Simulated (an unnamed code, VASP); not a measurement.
## YNbN2 in VASP and in the unnamed code

```
Y Nb N
1.0
     3.28998    0.00000    0.00000
     0.00000    3.28998    0.00000
     0.00000    0.00000    4.60989
Y Nb N
1 1 2
Direct
  0.50000 0.50000 0.50000
  0.00000 0.00000 0.00000
  0.00000 0.00000 0.50000
  0.50000 0.50000 0.00000
```

Change from the starting cell: species swapped into the SrCaS2 type (P4/mmm, No. 123).

Alike in both runs: functional PBE; k mesh 14 × 14 × 10; occupations gaussian, width 0.1 eV; no spin polarisation.

The unnamed code relaxed the structure, and its values are those at the end. VASP's run is a single point on that final structure, the one shown.

```csv
,VASP,unnamed code
version,VASP 6.6.1,unnamed code
potentials or method,"VASP PAW PBE potentials, release 64 (Y_sv, Nb_sv, N)","scalar-relativistic, plane waves, PAW"
plane-wave cutoff (eV),520,420
valence electrons in the cell,34,34
```

|  | VASP | unnamed code | unnamed code less VASP |
| --- | --- | --- | --- |
| gap on the k mesh at the Fermi level (eV) | none | none | - |
| pressure (GPa) | -0.3 | 0.0 | +0.36 |

A gap of «none» marks a metal or a gap that the smearing closes.

How long it took:

- unnamed code: 101 s of wall time on 1 thread of an Intel Xeon at 2.5 GHz (Skylake/Cascade Lake), started by `dft run input.yaml --threads 1 --pin off --max-ram 2560MiB --backend cpu --events-out ev --progress --plain --runs-dir out`.

Each run was timed once on a host shared with other jobs, which can slow it. The unnamed code's time covers its whole relaxation, of 4 steps. The unnamed code was a development build. These times show the scale of the cost.
